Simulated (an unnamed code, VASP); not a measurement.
Si in VASP and in the unnamed code

```xyz
1
Lattice="2.5007 0.0000 0.0000 0.0000 2.5007 0.0000 0.0000 0.0000 2.5007" Properties=species:S:1:pos:R:3 pbc="T T T"
Si    0.0000    0.0000    0.0000
```

Alike in both runs: functional LDA; k mesh 16 × 16 × 16; occupations fermi-dirac, width 0.1 eV; no spin polarisation.

The unnamed code relaxed the structure, and its values are those at the end. VASP's run is a single point on that final structure, the one shown.

|  | VASP | unnamed code |
| --- | --- | --- |
| version | VASP 6.6.1 | unnamed code |
| potentials or method | VASP PAW LDA potentials, release 64 (Si) | PAW with the unnamed code's default frozen-core files, scalar-relativistic |
| plane-wave cutoff (eV) | 500 | 420 |
| valence electrons in the cell | 4 | 4 |

|  | VASP | unnamed code | unnamed code less VASP |
| --- | --- | --- | --- |
| pressure (GPa) | 0.0 | 0.0 | -0.07 |

LDA's correlation is that of Perdew and Zunger in VASP and of Perdew and Wang (1992) in the unnamed code.

Cost of the runs:

- unnamed code: 6.8 s of wall time on 1 thread of an Arm Neoverse V1, started by `dft run input.yaml --threads 1 --pin off --max-ram 2048MiB --backend cpu --events-out ev --progress --plain --runs-dir out`.

Each time is that of a single run on a shared host, so it is rough. The unnamed code's time covers its whole relaxation, of 5 steps. The unnamed code was a development build.
